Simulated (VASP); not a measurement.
Write the native input for VASP 6.6.1 that does the following.

| Quantity | Value |
| --- | --- |
| Task | relaxation of cell and atoms |
| Functional | BLYP |
| Potentials or basis | VASP PAW PBE potentials, release 64 (Ni, Mo_sv, Pd, Ir, W_sv) |
| Cutoff | 600 eV |
| k mesh | 8 × 8 × 2 |
| Occupations | fermi-dirac, width 0.05 eV |
| Spin | collinear spin, ferromagnetic start |
| Starting moments | [1.0, 1.0, 0.0, 0.6, 0.0] μB |
| Dipole correction | no |
| Further INCAR settings | ALGO = Normal; EDIFF = 1e-06; IBRION = 2; EDIFFG = -0.01; NSW = 60; ISIF = 3 |

The structure of NiMoIrPdW lies in POSCAR:

```
NiMoIrPdW
1.0
    2.7607800000      0.0000000000      0.0000000000
   -1.3803900000      2.3909000000      0.0000000000
    0.0000000000      0.0000000000     11.3405100000
Ni Mo Pd Ir W
1 1 1 1 1
Direct
    0.0000000000      0.0000000000      0.7091700000
    0.6666700000      0.3333300000      0.2942500000
    0.6666700000      0.3333300000      0.8990100000
    0.0000000000      0.0000000000      0.1060400000
    0.6666700000      0.3333300000      0.5292100000
```

These files were run (other wordings do the same):

INCAR

```
PREC     = Accurate       # precision mode
ENCUT    = 600            # plane-wave cutoff, eV
EDIFF    = 1E-6           # SCF threshold, eV
ISMEAR   = -1             # smearing method
SIGMA    = 0.05           # smearing width, eV
LREAL    = F              # projectors in reciprocal space
LASPH    = T              # aspherical terms in the spheres
NELM     = 150            # most SCF steps
ALGO     = Normal         # electronic algorithm
ISIF     = 3              # what is computed and relaxed
LWAVE    = F              # write WAVECAR
LCHARG   = F              # write CHGCAR
ISPIN    = 2              # spin polarisation
MAGMOM   = 1 1 0 0.6 0    # initial moments
LORBIT   = 11             # projections on sites
LMAXMIX  = 4              # l up to which the mixer works
GGA      = B5             # functional
ALDAX    = 1.0          
AGGAX    = 1.0          
AGGAC    = 1.0          
ALDAC    = 0.0          
IBRION   = 2              # ionic algorithm
NSW      = 60             # ionic steps
EDIFFG   = -0.01          # ionic threshold
```

KPOINTS

```
regular mesh
0
Gamma
  8 8 2
```

Potentials or basis: VASP PAW PBE potentials, release 64 (Ni, Mo_sv, Pd, Ir, W_sv).

Command:

```console
$ cat potpaw_PBE.64/Ni/POTCAR potpaw_PBE.64/Mo_sv/POTCAR potpaw_PBE.64/Pd/POTCAR potpaw_PBE.64/Ir/POTCAR potpaw_PBE.64/W_sv/POTCAR > POTCAR
$ mpirun -np 1 vasp_std > vasp.out
```

Results of the run:

The relaxed volume is 15.76 Å³/atom. The relaxed cell is a = 2.814 Å, b = 2.814 Å, c = 11.496 Å, α = 90.00°, β = 90.00°, γ = 120.00°. The space group after relaxing (to 0.1 Å) is P3m1 (No. 156). The energy gained by relaxing is 29.8 meV/atom and the ionic steps are 13. The pressure after relaxing is 0.0 GPa. The largest force after relaxing is 0.004 eV/Å. The net moment is 0.00 μB per cell. The valence electrons inside the program's atomic spheres are Ni 9.20; Mo 12.49; Pd 9.40; Ir 8.20; W 12.04.

Caveat: the moments typed at the start vanished in this run; the PAW data sets were made with another functional, which shifts forces and pressure a little.

It took 120 min on 1 thread of Oxide Virtual Turin-like Processor, with other jobs on the host, peak memory 0.43 GiB.
